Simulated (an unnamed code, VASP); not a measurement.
**TaN in VASP and in the unnamed code**

```xyz
2
Lattice="0.0000 2.2375 2.2375 2.2375 0.0000 2.2375 2.2375 2.2375 0.0000" Properties=species:S:1:pos:R:3 pbc="T T T"
Ta    2.2375    2.2375    2.2375
N     0.0000    0.0000    0.0000
```

Alike in both runs: task single point; functional PBE; k mesh 14 × 14 × 14; occupations gaussian, width 0.05 eV; non-collinear spin, spin-orbit coupling.

|  | VASP | unnamed code |
| --- | --- | --- |
| version | VASP 6.6.1 | unnamed code |
| potentials or method | VASP PAW PBE potentials, release 64 (Ta_pv, N) | plane waves, PAW |
| plane-wave cutoff (eV) | 520 | 420 |
| valence electrons in the cell | 16 | 18 |

|  | VASP | unnamed code | unnamed code less VASP |
| --- | --- | --- | --- |
| pressure (GPa) | -10.5 | -11.8 | -1.27 |
| net moment per atom (μB) | 0.00 | 0.00 | 0.000 |

With one functional, cell and mesh, what is left measures potentials, basis and numerics. VASP's potentials hold 16 valence electrons a cell and the unnamed code's 18, so a difference there can come from the potentials and not from the codes. The unnamed code's warnings: seeded moment not kept, stress scf threshold loose.

Cost of the runs:

|  | VASP | unnamed code |
| --- | --- | --- |
| wall time | not given | 23 s |
| run on | 1 core | 4 threads |
| processor | AMD EPYC 9R45 (Zen 5) | Arm Neoverse V2 |
| launch command | `mpirun -np 1 vasp_ncl > vasp.out` | `dft run input.yaml --threads 4 --pin off --max-ram 7168MiB --backend cpu --events-out ev --progress --plain --runs-dir out` |

Each time is that of a single run on a shared host, so it is rough. A run may also have computed things that aren't shown. The unnamed code was a development build.
